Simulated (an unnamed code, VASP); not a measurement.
P in VASP and in the unnamed code

```
P
1.0
     4.86049    0.00000    0.00000
    -0.32560    5.00982    0.00000
    -2.33331   -1.98123    5.03898
P
6
Direct
  0.86800 0.08630 0.43681
  0.75560 0.59223 0.83113
  0.48246 0.81845 0.03741
  0.48677 0.16435 0.52839
  0.18068 0.53178 0.11281
  0.22649 0.80689 0.55344
```

Change from the starting cell: the structure that the rattled cell fell into.

Alike in both runs: task single point; functional PBE; k mesh 4 × 4 × 4; occupations gaussian, width 0.1 eV; no spin polarisation.

|  | VASP | unnamed code |
| --- | --- | --- |
| version | VASP 6.6.1 | unnamed code |
| potentials or method | VASP PAW PBE potentials, release 64 (P) | scalar-relativistic, plane waves, PAW |
| plane-wave cutoff (eV) | 520 | 420 |
| valence electrons in the cell | 30 | 30 |

```csv
,VASP,unnamed code,unnamed code less VASP
gap on the k mesh at the Fermi level (eV),none,none,-
pressure (GPa),1.5,1.8,+0.27
"traceless stress, the component that is largest in VASP (GPa)",-1.21,-1.16,+0.045
rms of the force components (eV/Å),0.303,0.303,-0.0005
```

Atom by atom the forces differ by 0.027 eV/Å (rms over components). A gap of «none» marks a metal or a gap that the smearing closes. The functional is the same, so the differences come from potentials, cutoffs and numerics.

The k mesh is coarse, so the values compare programs but aren't converged.

Cost of the runs:

- unnamed code: 9.2 s of wall time on 1 thread of an Arm Neoverse V1, started by `dft run input.yaml --threads 1 --pin off --max-ram 2560MiB --backend cpu --events-out ev --progress --plain --runs-dir out`.

Each run was timed once on a shared host, so it is rough. A time includes anything else that the run computed. The unnamed code was a development build.
